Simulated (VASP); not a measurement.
Crystal: K2BF6.

```xyz
9
Lattice="0.0000 3.9498 3.9498 3.9498 0.0000 3.9498 3.9498 3.9498 0.0000" Properties=species:S:1:pos:R:3 pbc="T T T"
K     1.9749    1.9749    1.9749
K     5.9246    5.9246    5.9246
B     0.0000    0.0000    0.0000
F     1.6273    3.9498    3.9498
F     3.9498    1.6273    3.9498
F     6.2722    3.9498    3.9498
F     3.9498    6.2722    3.9498
F     3.9498    3.9498    1.6273
F     3.9498    3.9498    6.2722
```

Base run:

- Program: VASP 6.6.1
- Functional: PBE
- Potentials or basis: VASP PAW PBE potentials, release 64 (K_sv, B, F)
- Cutoff: 600 eV
- k mesh: 4 × 4 × 4
- Occupations: methfessel-paxton, width 0.0206 eV
- Spin: no spin polarisation

Its results: band gap on the k mesh zero (an odd number of electrons rules out a gap without spin polarisation); pressure 0.8 GPa; largest force 0.216 eV/Å.

Task: The run is repeated on the same cell with these changes: k mesh from 4 × 4 × 4 to 6 × 6 × 6; dispersion from none to D3(BJ). What comes out?

Result: Band gap on the k mesh zero (an odd number of electrons rules out a gap without spin polarisation); pressure -0.3 GPa; largest force 0.212 eV/Å.

Several settings changed at once.

Caveats: an odd number of electrons without spin polarisation forces a metal; a magnetic or distorted state may lie lower; three body term missing (at least some runs).

Wall time of the runs with 9 atoms in the input: PBE single point, 89 s; PBE+D3(BJ) single point, 95 s. They ran on one MPI rank of Intel Xeon 8481C. Launch command: `mpirun -np 1 vasp_std > vasp.out`. Each time covers all that its run computed. The hosts were shared with other jobs.
